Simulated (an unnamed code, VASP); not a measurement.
**AgBr in VASP and in the unnamed code**

```
Ag Br
1.0
    -2.06543    2.06543    2.91960
     2.06543   -2.06543    2.91960
     2.06543    2.06543   -2.91960
Ag Br
1 1
Direct
  0.50000 0.50000 0.00000
  0.00000 0.00000 0.00000
```

Alike in both runs: task single point; functional PBE; k mesh 10 × 10 × 10; occupations gaussian, width 0.02 eV; no spin polarisation.

```csv
,VASP,unnamed code
version,VASP 6.6.1,unnamed code
potentials or method,"VASP PAW PBE potentials, release 64 (Ag, Br)","scalar-relativistic, plane waves, PAW"
plane-wave cutoff (eV),500,420
valence electrons in the cell,18,26
```

```csv
,VASP,unnamed code,unnamed code less VASP
gap on the k mesh at the Fermi level (eV),0.69,0.69,+0.001
least direct gap on the mesh (eV),2.44,2.44,+0.001
```

The functional is the same, so the differences come from potentials, cutoffs and numerics. VASP's potentials hold 18 valence electrons a cell and the unnamed code's 26, so a difference there can come from the potentials and not from the codes.

How long it took:

|  | VASP | unnamed code |
| --- | --- | --- |
| wall time | not given | 5.7 s |
| run on | 1 core | 1 thread |
| processor | AMD EPYC 7571 | Arm Neoverse V2 |
| launch command | `mpirun -np 1 vasp_std > vasp.out` | `dft run input.yaml --threads 1 --pin off --max-ram 2560MiB --backend cpu --events-out ev --progress --plain --runs-dir out` |

Each run was timed once on a shared host, so it is rough. A time includes anything else that the run computed. The unnamed code was a development build.
